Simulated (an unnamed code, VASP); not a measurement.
## One calculation of ZnS, two programs

The input POSCAR:

```
ZnS
1.0
    3.8200000000      0.0000000000      0.0000000000
   -1.9100000000      3.3082170425      0.0000000000
    0.0000000000      0.0000000000     24.9600000000
Zn S
8 8
Direct
    0.0000000000      0.0000000000      0.0000028164
    0.0000000000      0.0000000000      0.5000028164
    0.3333333333      0.6666666667      0.1249283418
    0.6666666667      0.3333333333      0.6249283418
    0.3333333333      0.6666666667      0.3750898140
    0.6666666667      0.3333333333      0.8750898140
    0.3333333333      0.6666666667      0.7500143422
    0.6666666667      0.3333333333      0.2500143422
    0.0000000000      0.0000000000      0.0937608225
    0.0000000000      0.0000000000      0.5937608225
    0.3333333333      0.6666666667      0.2186852088
    0.6666666667      0.3333333333      0.7186852088
    0.3333333333      0.6666666667      0.4688336126
    0.6666666667      0.3333333333      0.9688336126
    0.3333333333      0.6666666667      0.8438850417
    0.6666666667      0.3333333333      0.3438850417
```

The input INCAR.step1:

```
SYSTEM = ZnS
PREC = Accurate ; ENCUT = 520
ISMEAR = -1 ; SIGMA = 0.02
LREAL = Auto ; LASPH = .TRUE.
NELM = 100 ; NBANDS = 86
GGA = PE ; ALGO = Normal
EDIFF = 1E-4 ; LWAVE = .TRUE.
LCHARG = .FALSE. ; LUSENCCL = .FALSE.
```

INCAR.step2

```
SYSTEM = ZnS
PREC = Accurate ; ENCUT = 520
EDIFF = 1E-8 ; ISMEAR = -1
SIGMA = 0.02 ; LREAL = Auto
LASPH = .TRUE. ; NELM = 100
ALGO = Normal ; ISIF = 2
LWAVE = .FALSE. ; LCHARG = .FALSE.
METAGGA = R2SCAN ; LMIXTAU = .TRUE.
LEFG = .TRUE. ; NBANDS = 86
ISTART = 1 ; LUSENCCL = .FALSE.
```

Contents of KPOINTS:

```
Automatic mesh
0
G
  8 8 2
  0 0 0
```

Input for the unnamed code:

```yaml
crystal:
  lattice:
    - [3.82, 0.0, 0.0]
    - [-1.91, 3.3082170425, 0.0]
    - [0.0, 0.0, 24.96]
  atoms:
    - { symbol: Zn, position: [0.0, 0.0, 2.8164e-06] }
    - { symbol: Zn, position: [0.0, 0.0, 0.5000028164] }
    - { symbol: Zn, position: [0.3333333333, 0.6666666667, 0.1249283418] }
    - { symbol: Zn, position: [0.6666666667, 0.3333333333, 0.6249283418] }
    - { symbol: Zn, position: [0.3333333333, 0.6666666667, 0.375089814] }
    - { symbol: Zn, position: [0.6666666667, 0.3333333333, 0.875089814] }
    - { symbol: Zn, position: [0.3333333333, 0.6666666667, 0.7500143422] }
    - { symbol: Zn, position: [0.6666666667, 0.3333333333, 0.2500143422] }
    - { symbol: S, position: [0.0, 0.0, 0.0937608225] }
    - { symbol: S, position: [0.0, 0.0, 0.5937608225] }
    - { symbol: S, position: [0.3333333333, 0.6666666667, 0.2186852088] }
    - { symbol: S, position: [0.6666666667, 0.3333333333, 0.7186852088] }
    - { symbol: S, position: [0.3333333333, 0.6666666667, 0.4688336126] }
    - { symbol: S, position: [0.6666666667, 0.3333333333, 0.9688336126] }
    - { symbol: S, position: [0.3333333333, 0.6666666667, 0.8438850417] }
    - { symbol: S, position: [0.6666666667, 0.3333333333, 0.3438850417] }
kpoints:
  mp_grid: { grid: [8, 8, 2] }
scf:
  occupations: { method: fermi_dirac, width: 0.02 }
hamiltonian:
  xc: r2scan
  pseudopotentials: { kind: paw }
output:
  forces: true
  stress: true
  populations: true
  efg:
    quadrupole_moments_barn: { Zn: 0.122, S: -0.0694 }
    contact_densities: true
```

Alike in both runs: task electric field gradients; functional r2SCAN; k mesh 8 × 8 × 2; occupations fermi-dirac, width 0.02 eV; no spin polarisation.

|  | VASP | unnamed code |
| --- | --- | --- |
| version | VASP 6.6.1 | unnamed code |
| potentials or method | VASP PAW PBE potentials, release 64 (Zn, S) | plane-wave PAW, scalar-relativistic |
| plane-wave cutoff (eV) | 520 | 500 |
| valence electrons in the cell | 144 | 144 |

|  | VASP | unnamed code | unnamed code less VASP |
| --- | --- | --- | --- |
| gap on the k mesh at the Fermi level (eV) | 2.70 | 2.69 | -0.010 |
| pressure (GPa) | -0.5 | -0.6 | -0.03 |
| rms of the force components (eV/Å) | 0.003 | 0.004 | +0.0004 |
| size of Vzz on the site where it differs most (V/Å²) | 0.4 | 0.5 | +0.09 |

VASP's potentials were made for PBE, not for r2SCAN. Atom by atom the forces differ by 0.005 eV/Å (rms over components).

Run times:

- unnamed code: 135 s of wall time on 1 thread of an Arm Neoverse V2, started by `dft run input.yaml --threads 1 --pin off --max-ram 2560MiB --backend cpu --events-out ev --progress --plain --runs-dir out`.

Each run was timed once on a host shared with other jobs, which can slow it. A run may also have computed things that aren't shown. The unnamed code was a development build.
